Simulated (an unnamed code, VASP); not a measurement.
**One calculation of BePd, two programs**

The input INCAR:

```
PREC = Accurate ; ENCUT = 520
EDIFF = 1E-8 ; ISMEAR = -1
SIGMA = 0.08 ; LREAL = F
LASPH = T ; NELM = 120
ALGO = Normal ; ISIF = 2
LWAVE = F ; LCHARG = F
GGA = CA ; LEFG = T
NBANDS = 13 ; GGA_COMPAT = F
```

The input KPOINTS:

```
Automatic mesh
0
Gamma
  12 12 12
```

POSCAR

```
BePd
1.0
    2.8681708695      0.0000000000      0.0000000000
    0.0000000000      2.8681708695      0.0000000000
    0.0000000000      0.0000000000      2.8681708695
Be Pd
1 1
Direct
    0.0000000000      0.0000000000      0.0000000000
    0.5000000000      0.5000000000      0.5000000000
```

Input for the unnamed code:

```yaml
crystal:
  lattice:
    - [2.8681708695, 0.0, 0.0]
    - [0.0, 2.8681708695, 0.0]
    - [0.0, 0.0, 2.8681708695]
  atoms:
    - { symbol: Be, position: [0.0, 0.0, 0.0] }
    - { symbol: Pd, position: [0.5, 0.5, 0.5] }
kpoints:
  mp_grid: { grid: [12, 12, 12] }
scf:
  occupations: { method: fermi_dirac, width: 0.08 }
hamiltonian:
  xc: lda
  pseudopotentials: { kind: all_electron, datasets: crystal }
output:
  forces: true
  stress: true
  eigenvalues: true
  efg: { contact_densities: true }
```

Change from the starting cell: volume scaled by 1.06, crystal datasets.

Alike in both runs: task electric field gradients; functional LDA; k mesh 12 × 12 × 12; occupations fermi-dirac, width 0.08 eV; no spin polarisation.

|  | VASP | unnamed code |
| --- | --- | --- |
| version | VASP 6.6.1 | unnamed code |
| potentials or method | VASP PAW LDA potentials, release 64 (Be, Pd), cutoff 520 eV | all-electron PAW with datasets made for the crystal, scalar-relativistic |

```tsv
	VASP	unnamed code	unnamed code less VASP
pressure (GPa)	-15.9	-16.5	-0.50
```

LDA's correlation is that of Perdew and Zunger in VASP and of Perdew and Wang (1992) in the unnamed code. The unnamed code ran all-electron here, and VASP with PAW potentials.

Cost of the runs:

|  | unnamed code | VASP |
| --- | --- | --- |
| wall time | 5.7 s | not given |
| run on | 1 thread | 1 core |
| processor | Arm Neoverse V1 | Intel Xeon 8481C |
| launch command | `dft run input.yaml --threads 1 --pin off --max-ram 3072MiB --backend cpu --events-out ev --progress --plain --runs-dir out` | `mpirun -np 1 vasp_std > vasp.out` |

Each time is that of a single run on a host shared with other jobs, which can slow it. A time includes anything else that the run computed. The unnamed code was a development build. These times show the scale of the cost.
